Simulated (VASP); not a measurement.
A run of VASP 6.6.1 is set up as follows.

File INCAR:

```
ALGO = Normal
EDIFF = 1E-7
ENCUT = 520
GGA = PE
ISIF = 2
ISMEAR = -1
ISPIN = 2
LASPH = True
LCHARG = False
LDAU = True
LDAUJ = 0 0.72 0
LDAUL = -1 2 -1
LDAUPRINT = 1
LDAUTYPE = 1
LDAUU = 0 5.88 0
LMAXMIX = 4
LORBIT = 11
LREAL = False
LWAVE = False
MAGMOM = 0 0 4 4 0 0
NBANDS = 36
NELM = 150
PREC = Accurate
SIGMA = 0.1239
```

The input KPOINTS:

```
Automatic mesh
0
Gamma
  4 4 4
  0.5 0 0.5
```

The input POSCAR:

```
CsFeO
1.0
    5.9175390000      0.0764100000      0.0611390000
    2.8924620000     -4.7938010000      0.0983440000
   -0.0527130000      0.0673380000     -5.0588810000
O Fe Cs
2 2 2
Direct
    0.8715440000      0.2465850000      0.7605320000
    0.1205270000      0.7435870000      0.2472630000
    0.0044530000      0.9933870000      0.9921090000
    0.9926540000      0.0054930000      0.5039510000
    0.3255280000      0.3448890000      0.7447380000
    0.6620940000      0.6665660000      0.2466760000
```

Potentials or basis: VASP PAW PBE potentials, release 64 (O, Fe, Cs_sv).

Launch:

```console
$ cat potpaw_PBE.64/O/POTCAR potpaw_PBE.64/Fe/POTCAR potpaw_PBE.64/Cs_sv/POTCAR > POTCAR
$ mpirun -np 1 vasp_std > vasp.out
```

Task: Estimate the pressure.

Result: 9.6 GPa.

Task: Predict the largest force.

Result: 3.380 eV/Å.

Task: Predict the band gap on the k mesh.

Result: 1.22 eV.

Forces in eV/Å, atoms in the order of the input:
```
O   -0.020 -3.379  0.067
O    0.121  1.258  0.125
Fe  -0.072  1.036 -1.790
Fe  -0.013  0.965  1.579
Cs   0.015  0.072  0.033
Cs  -0.031  0.048 -0.014
```

Caveat: the stress differs along the axes, from 4 to 14 GPa; spin-orbit coupling is left out, which moves the levels of the heavy elements; a shifted mesh leaves out Γ, where band edges can lie; the run started ferromagnetic, and an antiferromagnetic order may lie lower in energy; forces of over 1 eV/Å act on the atoms, so gaps and moduli don't describe the material at rest. A k mesh can miss the band edges.

The PBE+U single point behind this (6 atoms in its input) took 14 min of wall time on one MPI rank of Intel Xeon Platinum 8259CL (Skylake/Cascade Lake). The host was shared, so the time is rough.
